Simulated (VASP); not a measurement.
The system is AlB3As4.

```
Al B As
1.0
     5.12047    0.00000    0.00000
     0.00000    5.12047    0.00000
     0.00000    0.00000    5.12047
Al B As
1 3 4
Direct
  0.50000 0.50000 0.50000
  0.00000 0.00000 0.50000
  0.00000 0.50000 0.00000
  0.50000 0.00000 0.00000
  0.75000 0.75000 0.75000
  0.75000 0.25000 0.25000
  0.25000 0.75000 0.25000
  0.25000 0.25000 0.75000
```

| Property | Result |
| --- | --- |
| Program | VASP 6.6.1 |
| Task | relaxation of cell and atoms |
| Functional | PBE |
| Potentials or basis | VASP PAW PBE potentials, release 64 (Al, B, As) |
| Cutoff | 500 eV |
| k mesh | 4 × 4 × 4 |
| Occupations | gaussian, width 0.1 eV |
| Spin | no spin polarisation |

At the start: pressure 0.1 GPa; volume 16.78 Å³/atom.

Q: Where does the relaxation end?

A: Over 7 steps the energy falls by 137.7 meV/atom and the volume is 16.32 Å³/atom (-2.7 %); space group P-43m (No. 215, to 0.1 Å) before and after.

The path:
| step | energy change (eV) | largest force (eV/Å) | pressure (GPa) | volume (Å³) |
| --- | --- | --- | --- | --- |
| 1 | 0.0000 | 3.8604 | 0.08 | 134.25 |
| 2 | -0.9745 | 1.0299 | -3.14 | 134.41 |
| 3 | -1.0659 | 0.0039 | -2.89 | 134.38 |
| 4 | -1.0939 | 0.0909 | 1.36 | 128.85 |
| 5 | -1.1013 | 0.0598 | -0.04 | 130.54 |
| 6 | -1.1013 | 0.0584 | -0.10 | 130.62 |
| 7 | -1.1016 | 0.0111 | -0.04 | 130.58 |

Final structure:
```
Al B As
1.0
     5.07332    0.00000    0.00000
     0.00000    5.07332    0.00000
     0.00000    0.00000    5.07332
Al B As
1 3 4
Direct
  0.50000 0.50000 0.50000
  0.00000 0.00000 0.50000
  0.00000 0.50000 0.00000
  0.50000 0.00000 0.00000
  0.76628 0.76628 0.76628
  0.76628 0.23372 0.23372
  0.23372 0.76628 0.23372
  0.23372 0.23372 0.76628
```

Timing: the PBE cell relaxation behind this (8 atoms in its input) needed 2.7 min (wall time) on one MPI rank of Intel Xeon 8481C. The command was `mpirun -np 1 vasp_std > vasp.out`. The host was shared, so the time is rough.
